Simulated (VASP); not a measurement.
Here is a VASP 6.6.1 calculation.

INCAR

```
SYSTEM = MgS
ALGO = Normal ; EDIFF = 1E-6
ENCUT = 600 ; GGA = PE
GGA_COMPAT = .FALSE. ; ISIF = 2
ISMEAR = 0 ; LASPH = .TRUE.
LCHARG = .FALSE. ; LREAL = .FALSE.
LWAVE = .FALSE. ; NBANDS = 16
NELM = 120 ; PREC = Accurate
SIGMA = 0.02
```

KPOINTS

```
k-points
0
G
  8 8 6
  0 0 0
```

The input POSCAR:

```
MgS
1.0
    3.9414296000      0.0000000000      0.0000000000
    0.0000000000      3.9414296000      0.0000000000
    0.0000000000      0.0000000000      5.0486543044
Mg S
2 2
Direct
    0.0000000000      0.0000000000      0.0000000000
    0.5000000000      0.5000000000      0.5000000000
    0.5000000000      0.5000000000      0.0000000000
    0.0000000000      0.0000000000      0.5000000000
```

Potentials or basis: VASP PAW PBE potentials, release 64 (Mg, S).

Run with:

```console
$ cat potpaw_PBE.64/Mg/POTCAR potpaw_PBE.64/S/POTCAR > POTCAR
$ mpirun -np 1 vasp_std > vasp.out
```

Q: Estimate the pressure.

A: -4.6 GPa.

Q: Predict the band gap on the k mesh.

A: 2.24 eV.

Stress tensor (GPa, compression positive):
```
-6.84  0.00  0.00
 0.00 -6.84  0.00
 0.00  0.00 -0.25
```

Caveat: the stress differs along the axes, from -7 to -0 GPa. A k mesh can miss the band edges.

Cost: the PBE single point behind this (4 atoms in its input) took 95 s of wall time on one MPI rank of Intel Xeon (Emerald Rapids). The host was shared with other jobs, which can slow a run.
